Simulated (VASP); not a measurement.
Set up this calculation in VASP 6.6.1, as the native input.

```yaml
Task: single point
Functional: PBE
Potentials_or_basis: VASP PAW PBE potentials, release 64 (In_d, H)
Cutoff: 500 eV
k_mesh: 4 × 4 × 6, shifted
Occupations: methfessel-paxton, width 0.062 eV
Spin: no spin polarisation
Dipole_correction: no
Further_INCAR_settings: ALGO = Normal; EDIFF = 1e-06; NBANDS = 24
```

The structure of InH2 lies in POSCAR:

```
InH2
1.0
    4.6602890000      0.0000000000      0.0000000000
    0.0000000000      4.6602890000      0.0000000000
    0.0000000000      0.0000000000      3.1365650000
In H
2 4
Direct
    0.0000000000      0.0000000000      0.0000000000
    0.5000000000      0.5000000000      0.5000000000
    0.3053000000      0.3053000000      0.0000000000
    0.1947000000      0.8053000000      0.5000000000
    0.6947000000      0.6947000000      0.0000000000
    0.8053000000      0.1947000000      0.5000000000
```

These files were run (other wordings do the same):

INCAR

```
SYSTEM = InH2
PREC     = Accurate       ! precision mode
ENCUT    = 500            ! plane-wave cutoff, eV
EDIFF    = 1E-6           ! SCF threshold, eV
ISMEAR   = 1              ! smearing method
SIGMA    = 0.062          ! smearing width, eV
LREAL    = .False.        ! projectors in reciprocal space
LASPH    = .True.         ! aspherical terms in the spheres
NELM     = 120            ! most SCF steps
ALGO     = Normal         ! electronic algorithm
ISIF     = 2              ! what is computed and relaxed
LWAVE    = .False.        ! write WAVECAR
LCHARG   = .False.        ! write CHGCAR
GGA      = PE             ! functional
NBANDS   = 24             ! bands
GGA_COMPAT= .False.
```

KPOINTS

```
Automatic mesh
0
Gamma
  4 4 6
  0.5 0.5 0.5
```

Potentials or basis: VASP PAW PBE potentials, release 64 (In_d, H).

Command:

```bash
$ cat potpaw_PBE.64/In_d/POTCAR potpaw_PBE.64/H/POTCAR > POTCAR
$ mpirun -np 1 vasp_std > vasp.out
```

It gave:

The pressure is 13.3 GPa and the largest force is 0.532 eV/Å. The band gap on the k mesh is zero (bands 15 and 16 overlap by 3.90 eV).

Caveat: the cell stands under pressure; spin-orbit coupling is left out, which moves the levels of the heavy elements.

Run time: 12 s on 1 thread of Intel Xeon 8481C, on a shared host, peak memory 0.17 GiB.
